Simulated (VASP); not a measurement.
# Ge2Bi2O (C2/m) in VASP: single point with PBE

Aim: the single point of Ge2Bi2O with PBE.

Program: VASP 6.6.1. These are calculated values, not measurements. Logs are shortened: lines on timing, memory, paths and dates and some standing lists are left out, and cuts for length are marked.

## 1. The cell of the first run

It takes space group C2/m (No. 12, monoclinic). Conventional cell: a = 13.684 Å, b = 3.769 Å, c = 4.780 Å, α = 90.00°, β = 105.65°, γ = 90.00°. Within 3.3 Å of Ge (site symmetry m) lie 2 Ge at 2.50 Å and 3 Bi at 2.85 to 3.08 Å. Within 3.5 Å of Bi (site symmetry m) lie 2 O at 2.50 Å and 3 Ge at 2.85 to 3.08 Å and 2 Bi at 3.29 to 3.41 Å. Within 3.3 Å of O (site symmetry 2/m) lie 4 Bi at 2.50 Å.

The cell was generated, and may not be a known phase.

## 2. Single point, PBE

File INCAR:

```
SYSTEM = Ge2Bi2O
ALGO = Normal ; EDIFF = 1E-6
ENCUT = 600 ; GGA = PE
GGA_COMPAT = .False. ; ISIF = 2
ISMEAR = 0 ; LASPH = .True.
LCHARG = .False. ; LREAL = .False.
LWAVE = .False. ; NBANDS = 40
NELM = 120 ; PREC = Accurate
SIGMA = 0.15
```

File KPOINTS:

```
k-points
0
Gamma
  3 3 3
  0 0 0
```

File POSCAR:

```
Ge2Bi2O
1.0
    7.2124755100     -1.8843949613      0.0164412579
    7.2124755100      1.8843949613      0.0164412579
   -1.9549720826      0.0000000000      4.3621066354
Ge Bi O
2 2 1
Direct
    0.2434756081      0.2434756081      0.8217304380
    0.7565243919      0.7565243919      0.1782695620
    0.5890978856      0.5890978856      0.3508128231
    0.4109021144      0.4109021144      0.6491871769
    0.0000000000      0.0000000000      0.0000000000
```

Potentials or basis: VASP PAW PBE potentials, release 64 (Ge_d, Bi_d, O).

Run with:

```sh
> cat potpaw_PBE.64/Ge_d/POTCAR potpaw_PBE.64/Bi_d/POTCAR potpaw_PBE.64/O/POTCAR > POTCAR
> mpirun -np 1 vasp_std > vasp.out
```

OUTCAR:

```text
SYSTEM = Ge2Bi2O
   EDIFF = 1E-6
   ENCUT = 600
   GGA = PE
   ISIF = 2
   ISMEAR = 0
   LASPH = .True.
   LREAL = .False.
   NELM = 120
   PREC = Accurate

 ion  position               nearest neighbor table
   1  0.243  0.243  0.822-   2 2.50   2 2.50   4 2.85   3 3.08   3 3.08
   2  0.757  0.757  0.178-   1 2.50   1 2.50   3 2.85   4 3.08   4 3.08
   3  0.589  0.589  0.351-   5 2.50   5 2.50   2 2.85   1 3.08   1 3.08   4 3.29   4 3.41
   4  0.411  0.411  0.649-   5 2.50   5 2.50   1 2.85   2 3.08   2 3.08   3 3.29   3 3.41
   5  0.000  0.000  0.000-   3 2.50   3 2.50   4 2.50   4 2.50

  Warning from LATTYP: Got some problem with cell dimensions!
  Tried to take original basis but could not verify dimensions!
  LATTYP: Found a base centered monoclinic cell.
 ALAT       =    13.6840087610
 B/A-ratio  =     0.2754156321
 C/A-ratio  =     0.3493242334
 COS(beta)  =    -0.2697199765

  Lattice vectors:

 A1 = (  -5.2575034274,   1.8843949613,  -4.3785478933)
 A2 = (  -5.2575034274,  -1.8843949613,  -4.3785478933)
 A3 = (  -1.9549720826,   0.0000000000,   4.3621066354)

Analysis of symmetry for initial positions (statically):
=====================================================================
 Subroutine PRICEL returns:
 Original cell was already a primitive cell.

 Routine SETGRP: Setting up the symmetry group for a
 base centered monoclinic supercell.

 Subroutine GETGRP returns: Found  4 space group operations
 (whereof  4 operations were pure point group operations)
 out of a pool of  4 trial point group operations.

The static configuration has the point symmetry C_2h.

Analysis of symmetry for dynamics (positions and initial velocities):
=====================================================================
 Subroutine PRICEL returns:
 Original cell was already a primitive cell.

 Routine SETGRP: Setting up the symmetry group for a
 base centered monoclinic supercell.

 Subroutine GETGRP returns: Found  4 space group operations
 (whereof  4 operations were pure point group operations)
 out of a pool of  4 trial point group operations.

The dynamic configuration has the point symmetry C_2h.

 Subroutine INISYM returns: Found  4 space group operations
 (whereof  4 operations are pure point group operations),
 and found     1 'primitive' translations

----------------------------------------------------------------------------------------

                                     Primitive cell

  volume of cell :     118.6933

  direct lattice vectors                    reciprocal lattice vectors
     7.212475510 -1.884394961  0.016441258     0.069253574 -0.265337156  0.031037481
     7.212475510  1.884394961  0.016441258     0.069253574  0.265337156  0.031037481
    -1.954972083  0.000000000  4.362106635    -0.000522049  0.000000000  0.229013065

  length of vectors
     7.454597083  7.454597083  4.780155870     0.275976791  0.275976791  0.229013660

  position of ions in fractional coordinates (direct lattice)
     0.243475608  0.243475608  0.821730438
     0.756524392  0.756524392  0.178269562
     0.589097886  0.589097886  0.350812823
     0.410902114  0.410902114  0.649187177
     0.000000000  0.000000000  0.000000000

  ion indices of the primitive-cell ions
   primitive index   ion index
                 1           1
                 2           2
                 3           3
                 4           4
                 5           5

----------------------------------------------------------------------------------------

 KPOINTS: k-points

Automatic generation of k-mesh.
 Grid dimensions read from file:
 generate k-points for:    3    3    3

 Generating k-lattice:

  Cartesian coordinates                     Fractional coordinates (reciprocal lattice)
     0.023084525 -0.088445719  0.010345827     0.333333333  0.000000000  0.000000000
     0.023084525  0.088445719  0.010345827     0.000000000  0.333333333  0.000000000
    -0.000174016  0.000000000  0.076337688    -0.000000000 -0.000000000  0.333333333

  Length of vectors
     0.091992264  0.091992264  0.076337887

  Shift w.r.t. Gamma in fractional coordinates (k-lattice)
     0.000000000  0.000000000  0.000000000

 Subroutine IBZKPT returns following result:
 ===========================================

 Found     10 irreducible k-points:

 Following reciprocal coordinates:
            Coordinates               Weight
  0.000000  0.000000  0.000000      1.000000
  0.333333  0.000000 -0.000000      4.000000
  0.333333  0.333333  0.000000      2.000000
 -0.333333  0.333333  0.000000      2.000000
 -0.000000 -0.000000  0.333333      2.000000
  0.333333  0.000000  0.333333      4.000000
 -0.333333 -0.000000  0.333333      4.000000
  0.333333  0.333333  0.333333      2.000000
 -0.333333  0.333333  0.333333      4.000000
 -0.333333 -0.333333  0.333333      2.000000
   k-points           NKPTS =     10   k-points in BZ     NKDIM =     10   number of bands    NBANDS=     40
   number of dos      NEDOS =    301   number of ions     NIONS =      5
   total plane-waves  NPLWV = 144000
   dimension x,y,z NGX =    60 NGY =   60 NGZ =   40
   dimension x,y,z NGXF=   120 NGYF=  120 NGZF=   80
   ions per type =               2   2   1
   NGX,Y,Z   is equivalent  to a cutoff of  13.38, 13.38, 13.91 a.u.
   NGXF,Y,Z  is equivalent  to a cutoff of  26.76, 26.76, 27.82 a.u.
 SYSTEM =  Ge2Bi2O
   PREC   = accura    normal or accurate (medium, high low for compatibility)
   ISTART =      0    job   : 0-new  1-cont  2-samecut
   ICHARG =      2    charge: 1-file 2-atom 10-const
   ISPIN  =      1    spin polarized calculation?
   LNONCOLLINEAR =      F non collinear calculations
   LSORBIT =      F    spin-orbit coupling
   LASPH  =      T    aspherical Exc in radial PAW
   ENCUT  =  600.0 eV  44.10 Ry    6.64 a.u.  14.89 14.89  9.55*2*pi/ulx,y,z
   NELM   =    120;   NELMIN=  2; NELMDL= -5     # of ELM steps
   EDIFF  = 0.1E-05   stopping-criterion for ELM
   LREAL  =      F    real-space projection
   EDIFFG = 0.1E-04   stopping-criterion for IOM
   NSW    =      0    number of steps for IOM
   IBRION =     -1    ionic relax: 0-MD 1-quasi-New 2-CG
   NFREE  =      0    steps in history (QN), initial steepest desc. (CG)
   ISIF   =      2    stress and relaxation
   ISYM   =      2    0-nonsym 1-usesym 2-fastsym
   POTIM  = 0.5000    time-step for ionic-motion
   TEBEG  =    0.0;   TEEND  =   0.0 temperature during run
   PSTRESS=    0.0 pullay stress
   NELECT =      64.0000    total number of electrons
   NUPDOWN=      -1.0000    fix difference up-down
   EMIN   =  10.00;   EMAX   =-10.00  energy-range for DOS
   EFERMI =   0.00;   METHOD = LEGACY
   ISMEAR =     0;   SIGMA  =   0.15  broadening in eV -4-tet -1-fermi 0-gaus
   EFERMI_NEDOS =   21; number of points for ismear=-14 and -15
   IALGO  =     38    algorithm
   IMIX   =      4    mixing-type and parameters
     AMIX     =   0.40;   BMIX     =  1.00
     AMIX_MAG =   1.60;   BMIX_MAG =  1.00
  volume/ion in A,a.u.               =      23.74       160.20
  Fermi-wavevector in a.u.,A,eV,Ry     =   1.332476  2.518015 24.157049  1.775493
  Thomas-Fermi vector in A             =   2.461408
   LORBIT       =      0    0 simple, 1 ext, 2 COOP (PROOUT), +10 PAW based schemes
   GGA     = PE    functional components
   LHFCALC =     F    Hartree Fock is set to
   AEXX    =    0.0000 exact exchange contribution
   IVDW    =     0    specifies the selected vdW correction
   LEPSILON=     F    determine dielectric tensor
   LRPA    =     F    only Hartree local field effects (RPA)
 non-spin polarized calculation
 Gauss-broadening in eV      SIGMA  =   0.15
  energy-cutoff  :      600.00
  volume of cell :      118.69
 maximum number of plane-waves:      3983
   NGX = 29   NGY = 29   NGZ = 19

 number of electron      64.0000005 magnetization

 Free energy of the ion-electron system (eV)
  ---------------------------------------------------
  ext. energy  EPLUGINS =         0.00000000
  ---------------------------------------------------
  free energy    TOTEN  =       -22.09398721 eV

  energy without entropy =      -22.08623132  energy(sigma->0) =      -22.09010926

 E-fermi :   5.7068     XC(G=0): -10.0395

 val. band max:        5.5448450441   @ k =   0.0000   0.0000   0.0000
 cond. band min:       5.8750072455   @ k =  -0.3333  -0.0000   0.3333
 fundamental gap:      0.3301622014
 Fermi energy:         5.7068258724

 k-point     1 :       0.0000    0.0000    0.0000
  band No.  band energies     occupation
      1     -18.5143      2.00000
      2     -18.4320      2.00000
      3     -18.4289      2.00000
      4     -18.4088      2.00000
      5     -18.3835      2.00000
      6     -18.3549      2.00000
[... 32 lines left out ...]
     39      11.2101      0.00000
     40      11.7352      0.00000

 k-point     2 :       0.3333    0.0000   -0.0000
  band No.  band energies     occupation
      1     -18.4798      2.00000
      2     -18.4333      2.00000
      3     -18.4115      2.00000
      4     -18.4034      2.00000
      5     -18.3898      2.00000
      6     -18.3309      2.00000
[... 32 lines left out ...]
     39      10.4803      0.00000
     40      11.2168      0.00000

 k-point     3 :       0.3333    0.3333    0.0000
  band No.  band energies     occupation
      1     -18.5143      2.00000
      2     -18.4319      2.00000
      3     -18.4289      2.00000
      4     -18.4089      2.00000
      5     -18.3835      2.00000
      6     -18.3545      2.00000
[... 32 lines left out ...]
     39      11.6097      0.00000
     40      11.6956      0.00000

 k-point     4 :      -0.3333    0.3333    0.0000
  band No.  band energies     occupation
      1     -18.4798      2.00000
      2     -18.4332      2.00000
      3     -18.4118      2.00000
      4     -18.4031      2.00000
      5     -18.3898      2.00000
      6     -18.3308      2.00000
[... 32 lines left out ...]
     39      10.0717      0.00000
     40      11.2832      0.00000
[... 170 lines left out ...]
     39      11.8106      0.00000
     40      12.1359      0.00000

 k-point     9 :      -0.3333    0.3333    0.3333
  band No.  band energies     occupation
      1     -18.4795      2.00000
      2     -18.4358      2.00000
      3     -18.4114      2.00000
      4     -18.4030      2.00000
      5     -18.3894      2.00000
      6     -18.3301      2.00000
[... 32 lines left out ...]
     39      11.1303      0.00000
     40      12.2703      0.00000

 k-point    10 :      -0.3333   -0.3333    0.3333
  band No.  band energies     occupation
      1     -18.5089      2.00000
      2     -18.4306      2.00000
      3     -18.4280      2.00000
      4     -18.4084      2.00000
      5     -18.3826      2.00000
      6     -18.3535      2.00000
[... 32 lines left out ...]
     39      11.6261      0.00000
     40      11.7005      0.00000

------------------------ aborting loop because EDIFF is reached ----------------------------------------

  FORCE on cell =-STRESS in cart. coord.  units (eV):
  Direction    XX          YY          ZZ          XY          YZ          ZX
  --------------------------------------------------------------------------------------
  -------------------------------------------------------------------------------------
  Total        0.4859800      0.0078242     -0.1077958      0.0000000      0.0000000      0.0078166
  in kB        6.5599867      0.1056149     -1.4550778      0.0000000      0.0000000      0.1055127
  external PRESSURE =       1.7368413 kB  Pullay stress =       0.0000000 kB

 VOLUME and BASIS-vectors are now :
 -----------------------------------------------------------------------------
  energy-cutoff  :      600.00
  volume of cell :      118.69
      direct lattice vectors                 reciprocal lattice vectors
     7.212475510 -1.884394961  0.016441258     0.069253574 -0.265337156  0.031037481
     7.212475510  1.884394961  0.016441258     0.069253574  0.265337156  0.031037481
    -1.954972083  0.000000000  4.362106635    -0.000522049  0.000000000  0.229013065

 POSITION                                       TOTAL-FORCE (eV/Angst)
 -----------------------------------------------------------------------------------
      1.90566      0.00000      3.59248        -0.000594      0.000000     -0.001933
     10.56432      0.00000      0.80251         0.000594      0.000000      0.001933
      7.81188      0.00000      1.54965         0.004580      0.000000     -0.017865
      4.65810      0.00000      2.84534        -0.004580      0.000000      0.017865
      0.00000      0.00000      0.00000         0.000000     -0.000000     -0.000000
 -----------------------------------------------------------------------------------
    total drift:                                0.000000     -0.000000      0.000000

  FREE ENERGIE OF THE ION-ELECTRON SYSTEM (eV)
  ---------------------------------------------------
  free  energy   TOTEN  =       -22.0939872071 eV

  energy  without entropy=      -22.0862313167  energy(sigma->0) =      -22.09010926
```

It took 2.3 min on 1 thread of Intel Xeon 8481C, shared host; peak memory 0.38 GiB.

What came out:

```yaml
Free_energy: -22.0940 eV
Pressure: 0.2 GPa
Largest_force: 0.018 eV/Å
Band_gap_on_the_k_mesh: zero (bands 32 and 33 overlap by 0.68 eV)
```

Forces on the atoms (eV/Å):
```
Ge  -0.001  0.000 -0.002
Ge   0.001  0.000  0.002
Bi   0.005  0.000 -0.018
Bi  -0.005  0.000  0.018
O    0.000  0.000  0.000
```

Stress tensor (GPa, compression positive):
```
 0.66  0.00  0.01
 0.00  0.01  0.00
 0.01  0.00 -0.15
```

Caveat: the k points lie up to 0.58 Å⁻¹ apart, too coarse for converged energies and pressures of a metal; spin-orbit coupling is left out, which moves the levels of the heavy elements.

The gap in the log of VASP goes by the Fermi energy; the results here count the filled bands.